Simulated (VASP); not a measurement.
A run of VASP 6.6.1 is set up as follows.

File INCAR:

```
SYSTEM = Co
ALGO = Normal
EDIFF = 1E-6
ENCUT = 690
GGA = PE
GGA_COMPAT = .False.
ISIF = 2
ISMEAR = -1
LASPH = .True.
LCHARG = .False.
LREAL = .False.
LWAVE = .False.
NBANDS = 24
NELM = 120
PREC = Accurate
SIGMA = 0.1
```

Contents of KPOINTS:

```
k-points
0
Gamma
  2 2 2
  0 0 0
```

POSCAR

```
Co
1.0
    2.4583936733      0.0000000000      0.0000000000
   -1.2291968366      2.1290313736      0.0000000000
    0.0000000000      0.0000000000      3.9606917934
Co
2
Direct
    0.3333333333      0.6666666667      0.2500000000
    0.6666666667      0.3333333333      0.7500000000
```

Potentials or basis: VASP PAW PBE potentials, release 64 (Co_sv).

Launch:

```console
$ cat potpaw_PBE.64/Co_sv/POTCAR > POTCAR
$ mpirun -np 1 vasp_std > vasp.out
```

(1) What does it give for the band gap on the k mesh?

(2) Estimate the pressure.

Answers

(1) zero (bands 17 and 18 overlap by 0.37 eV).

(2) 13.3 GPa.

Caveat: the k points lie up to 1.48 Å⁻¹ apart, too coarse for converged energies, forces and pressures; the run has no spin polarisation.

Timing: the PBE single point behind this (2 atoms in its input) took 5 s of wall time on one MPI rank of Intel Xeon Platinum 8488C (Sapphire Rapids). The host was shared with other jobs.
